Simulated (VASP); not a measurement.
# BaAlHS (P1) in VASP: a series of runs, part 2 of 2

VASP 6.6.1.

## (4) Single point, PBE

Contents of INCAR:

```
PREC     = Accurate       # precision mode
ENCUT    = 520            # plane-wave cutoff, eV
EDIFF    = 1E-7           # SCF threshold, eV
ISMEAR   = 0              # smearing method
SIGMA    = 0.1            # smearing width, eV
LREAL    = F              # projectors in reciprocal space
LASPH    = T              # aspherical terms in the spheres
NELM     = 100            # most SCF steps
ALGO     = Normal         # electronic algorithm
ISIF     = 2              # what is computed and relaxed
LWAVE    = F              # write WAVECAR
LCHARG   = F              # write CHGCAR
GGA      = PE             # functional
NBANDS   = 18             # bands
```

Contents of KPOINTS:

```
Automatic mesh
0
Gamma
  4 4 3
```

Contents of POSCAR:

```
BaAlHS
1.0
    2.1361160000      3.9099720000     -0.0806980000
   -2.2657960000      3.9848430000     -0.0131830000
   -0.0810540000     -0.0650710000      5.3663330000
Ba Al S H
1 1 1 1
Direct
    0.0136539434     -0.0188612533      0.0126231820
    0.6923978060      0.7568689405      0.4670887776
    0.4112460308      0.3289624996      0.5343759779
    0.6971243169      0.6653433101      0.7999752827
```

Potentials or basis: VASP PAW PBE potentials, release 64 (Ba_sv, Al, S, H).

Command:

```console
> cat potpaw_PBE.64/Ba_sv/POTCAR potpaw_PBE.64/Al/POTCAR potpaw_PBE.64/S/POTCAR potpaw_PBE.64/H/POTCAR > POTCAR
> mpirun -np 1 vasp_std > vasp.out
```

OUTCAR:

```text
PREC = Accurate
   ENCUT = 520
   EDIFF = 1E-7
   ISMEAR = 0
   LREAL = F
   LASPH = T
   NELM = 100
   ISIF = 2
   GGA = PE

 ion  position               nearest neighbor table
   1  0.014  0.981  0.013-   4 2.72   2 3.30   3 3.37   2 3.52   2 3.59   3 3.65   3 3.68   3 3.75
                             2 3.93   2 4.01
   2  0.692  0.757  0.467-   4 1.83   3 2.27   3 2.75   3 2.86   1 3.30   1 3.52   1 3.59   1 3.93
                             1 4.01
   3  0.411  0.329  0.534-   2 2.27   2 2.75   2 2.86   1 3.37   1 3.65   1 3.68   1 3.75
   4  0.697  0.665  0.800-   2 1.83   1 2.72

  LATTYP: Found a triclinic cell.
 ALAT       =     4.4561625614
 B/A-ratio  =     1.0286859024
 C/A-ratio  =     1.2044757068
 COS(alpha) =     0.0059498949
 COS(beta)  =     0.0359824533
 COS(gamma) =     0.5258569108

  Lattice vectors:

 A1 = (  -2.1361160000,  -3.9099720000,   0.0806980000)
 A2 = (   2.2657960000,  -3.9848430000,   0.0131830000)
 A3 = (  -0.0810540000,  -0.0650710000,   5.3663330000)

Analysis of symmetry for initial positions (statically):
=====================================================================
 Subroutine PRICEL returns:
 Original cell was already a primitive cell.

 Routine SETGRP: Setting up the symmetry group for a
 triclinic supercell.

 Subroutine GETGRP returns: Found  1 space group operations
 (whereof  1 operations were pure point group operations)
 out of a pool of  2 trial point group operations.

The static configuration has the point symmetry C_1 .

Analysis of symmetry for dynamics (positions and initial velocities):
=====================================================================
 Subroutine PRICEL returns:
 Original cell was already a primitive cell.

 Routine SETGRP: Setting up the symmetry group for a
 triclinic supercell.

 Subroutine GETGRP returns: Found  1 space group operations
 (whereof  1 operations were pure point group operations)
 out of a pool of  2 trial point group operations.

The dynamic configuration has the point symmetry C_1 .

 Subroutine INISYM returns: Found  1 space group operations
 (whereof  1 operations are pure point group operations),
 and found     1 'primitive' translations

----------------------------------------------------------------------------------------

                                     Primitive cell

  volume of cell :      93.1845

  direct lattice vectors                    reciprocal lattice vectors
     2.136116000  3.909972000 -0.080698000     0.229470991  0.130494728  0.005048320
    -2.265796000  3.984843000 -0.013183000    -0.225112154  0.122945022 -0.001909327
    -0.081054000 -0.065071000  5.366333000     0.002897732  0.002264386  0.186418215

  length of vectors
     4.456162561  4.583991606  5.367339551     0.264028967  0.256504592  0.186454485

  position of ions in fractional coordinates (direct lattice)
     0.013653943  0.981138747  0.012623182
     0.692397806  0.756868940  0.467088778
     0.411246031  0.328962500  0.534375978
     0.697124317  0.665343310  0.799975283

  ion indices of the primitive-cell ions
   primitive index   ion index
                 1           1
                 2           2
                 3           3
[... 25 lines left out ...]

 Found     26 irreducible k-points:

 Following reciprocal coordinates:
            Coordinates               Weight
  0.000000  0.000000  0.000000      1.000000
  0.250000 -0.000000  0.000000      2.000000
  0.500000 -0.000000  0.000000      1.000000
  0.000000  0.250000 -0.000000      2.000000
  0.250000  0.250000 -0.000000      2.000000
  0.500000  0.250000  0.000000      2.000000
[... 16 lines left out ...]
 -0.000000 -0.250000  0.333333      2.000000
  0.250000 -0.250000  0.333333      2.000000
 [... further k-points ...]
   k-points           NKPTS =     26   k-points in BZ     NKDIM =     26   number of bands    NBANDS=     18
   number of dos      NEDOS =    301   number of ions     NIONS =      4
   total plane-waves  NPLWV =  51840
   dimension x,y,z NGX =    36 NGY =   36 NGZ =   40
   dimension x,y,z NGXF=    72 NGYF=   72 NGZF=   80
   ions per type =               1   1   1   1
   NGX,Y,Z   is equivalent  to a cutoff of  13.43, 13.06, 12.39 a.u.
   NGXF,Y,Z  is equivalent  to a cutoff of  26.86, 26.11, 24.78 a.u.
 SYSTEM =  unknown system
   PREC   = accura    normal or accurate (medium, high low for compatibility)
   ISTART =      0    job   : 0-new  1-cont  2-samecut
   ICHARG =      2    charge: 1-file 2-atom 10-const
   ISPIN  =      1    spin polarized calculation?
   LNONCOLLINEAR =      F non collinear calculations
   LSORBIT =      F    spin-orbit coupling
   LASPH  =      T    aspherical Exc in radial PAW
   ENCUT  =  520.0 eV  38.22 Ry    6.18 a.u.   8.29  8.52  9.98*2*pi/ulx,y,z
   NELM   =    100;   NELMIN=  2; NELMDL= -5     # of ELM steps
   EDIFF  = 0.1E-06   stopping-criterion for ELM
   LREAL  =      F    real-space projection
   EDIFFG = 0.1E-05   stopping-criterion for IOM
   NSW    =      0    number of steps for IOM
   IBRION =     -1    ionic relax: 0-MD 1-quasi-New 2-CG
   NFREE  =      0    steps in history (QN), initial steepest desc. (CG)
   ISIF   =      2    stress and relaxation
   ISYM   =      2    0-nonsym 1-usesym 2-fastsym
   POTIM  = 0.5000    time-step for ionic-motion
   TEBEG  =    0.0;   TEEND  =   0.0 temperature during run
   PSTRESS=    0.0 pullay stress
   NELECT =      20.0000    total number of electrons
   NUPDOWN=      -1.0000    fix difference up-down
   EMIN   =  10.00;   EMAX   =-10.00  energy-range for DOS
   EFERMI =   0.00;   METHOD = LEGACY
   ISMEAR =     0;   SIGMA  =   0.10  broadening in eV -4-tet -1-fermi 0-gaus
   EFERMI_NEDOS =   21; number of points for ismear=-14 and -15
   IALGO  =     38    algorithm
   IMIX   =      4    mixing-type and parameters
     AMIX     =   0.40;   BMIX     =  1.00
     AMIX_MAG =   1.60;   BMIX_MAG =  1.00
  volume/ion in A,a.u.               =      23.30       157.21
  Fermi-wavevector in a.u.,A,eV,Ry     =   0.980175  1.852262 13.071703  0.960743
  Thomas-Fermi vector in A             =   2.111085
   LORBIT       =      0    0 simple, 1 ext, 2 COOP (PROOUT), +10 PAW based schemes
   GGA     = PE    functional components
   LHFCALC =     F    Hartree Fock is set to
   AEXX    =    0.0000 exact exchange contribution
   IVDW    =     0    specifies the selected vdW correction
   LEPSILON=     F    determine dielectric tensor
   LRPA    =     F    only Hartree local field effects (RPA)
 non-spin polarized calculation
 Gauss-broadening in eV      SIGMA  =   0.10
  energy-cutoff  :      520.00
  volume of cell :       93.18
 maximum number of plane-waves:      2524
 NGX is ok and might be reduce to    36
   NGX = 17   NGY = 17   NGZ = 19

 number of electron      19.9999998 magnetization

 Free energy of the ion-electron system (eV)
  ---------------------------------------------------
  ext. energy  EPLUGINS =         0.00000000
  ---------------------------------------------------
  free energy    TOTEN  =       -15.49316140 eV

  energy without entropy =      -15.48852831  energy(sigma->0) =      -15.49084485

 E-fermi :   3.8630     XC(G=0):  -8.7169

 val. band max:        3.8489098315   @ k =   0.2500  -0.0000   0.0000
 cond. band min:       3.8769451291   @ k =   0.2500   0.2500  -0.0000
 fundamental gap:      0.0280352976
 Fermi energy:         3.8630332745

 k-point     1 :       0.0000    0.0000    0.0000
  band No.  band energies     occupation
      1     -24.7110      2.00000
      2     -10.0138      2.00000
      3      -9.7991      2.00000
      4      -9.7514      2.00000
      5      -9.5151      2.00000
      6      -1.1492      2.00000
[... 481 lines left out ...]
      5      -9.1095      2.00000
      6      -2.8804      2.00000
[... 10 lines left out ...]
     17       9.1661      0.00000
     18       9.9312      0.00000

 [... further k-points ...]

------------------------ aborting loop because EDIFF is reached ----------------------------------------

  FORCE on cell =-STRESS in cart. coord.  units (eV):
  Direction    XX          YY          ZZ          XY          YZ          ZX
  --------------------------------------------------------------------------------------
  -------------------------------------------------------------------------------------
  Total        0.1385859      1.1191168     -2.1009742     -0.2983361      0.4462653      0.0011227
  in kB        2.3827921     19.2416536    -36.1233225     -5.1294728      7.6729091      0.0193032
  external PRESSURE =      -4.8329589 kB  Pullay stress =       0.0000000 kB

 VOLUME and BASIS-vectors are now :
 -----------------------------------------------------------------------------
  energy-cutoff  :      520.00
  volume of cell :       93.18
      direct lattice vectors                 reciprocal lattice vectors
     2.136116000  3.909972000 -0.080698000     0.229470991  0.130494728  0.005048320
    -2.265796000  3.984843000 -0.013183000    -0.225112154  0.122945022 -0.001909327
    -0.081054000 -0.065071000  5.366333000     0.002897732  0.002264386  0.186418215

 POSITION                                       TOTAL-FORCE (eV/Angst)
 -----------------------------------------------------------------------------------
     -2.19492      3.96225      0.05370        -0.123283      0.376250     -0.314102
     -0.27373      5.69287      2.44070         0.848865     -0.969460      0.603534
      0.08979      2.88405      2.83012        -0.755410      0.318098     -0.073091
     -0.08323      5.32497      4.22791         0.029828      0.275112     -0.216341
 -----------------------------------------------------------------------------------
    total drift:                                0.000103     -0.000116      0.000012

  FREE ENERGIE OF THE ION-ELECTRON SYSTEM (eV)
  ---------------------------------------------------
  free  energy   TOTEN  =       -15.4931613978 eV

  energy  without entropy=      -15.4885283050  energy(sigma->0) =      -15.49084485
```

Wall time 70 s (1 thread of Intel Xeon Platinum 8488C (Sapphire Rapids), shared host); peak memory 0.24 GiB.

Results:

```
Free energy            : -15.4932 eV
Pressure               : -0.5 GPa
Largest force          : 1.423 eV/Å
Band gap on the k mesh : 0.03 eV (least direct gap 0.38 eV)
```

Forces on the atoms (eV/Å):
```
Ba  -0.123  0.376 -0.314
Al   0.849 -0.969  0.604
S   -0.755  0.318 -0.073
H    0.030  0.275 -0.216
```

Levels at points of the mesh, in eV from the valence-band top:
```
           k point  band 7  band 8  band 9  band 10  band 11  band 12  band 13  band 14
(0.00, 0.00, 0.00)   -4.23   -3.60   -3.06    -0.60     0.44     1.40     2.05     2.75
(0.50, 0.00, 0.00)   -4.48   -3.80   -3.11    -0.63     0.82     1.97     2.42     3.63
(0.00, 0.50, 0.00)   -3.89   -3.51   -2.91    -0.65     0.90     2.10     2.29     3.41
(0.50, 0.50, 0.00)   -4.15   -3.74   -2.74    -0.97     0.68     1.43     2.43     3.60
```

Caveat: spin-orbit coupling is left out, which moves the levels of the heavy elements; an odd mesh through Γ misses points on the zone boundary, where band edges can lie; forces of over 1 eV/Å act on the atoms, so gaps and moduli don't describe the material at rest.

## (5) Overview

```csv
cell,gap on the mesh (eV),pressure (GPa),largest force (eV/Å)
"as given, atomic positions A",0.19,-1.6,0.72
"as given, atomic positions B",0.25,-0.8,0.88
"as given, atomic positions C",0.03,-0.5,1.42
```

Alike in all rows: task single point; level PBE; potentials or basis VASP PAW PBE potentials, release 64 (Ba_sv, Al, S, H); no spin polarisation; k mesh 4 × 4 × 3; cutoff (eV) 520; smearing gaussian 0.1 eV.

Caveats: spin-orbit coupling is left out, which moves the levels of the heavy elements; an odd mesh through Γ misses points on the zone boundary, where band edges can lie; forces of over 1 eV/Å act on the atoms, so gaps and moduli don't describe the material at rest (at least some runs).

Total energies depend on the potentials used, so only differences within one code and one set of settings carry meaning.
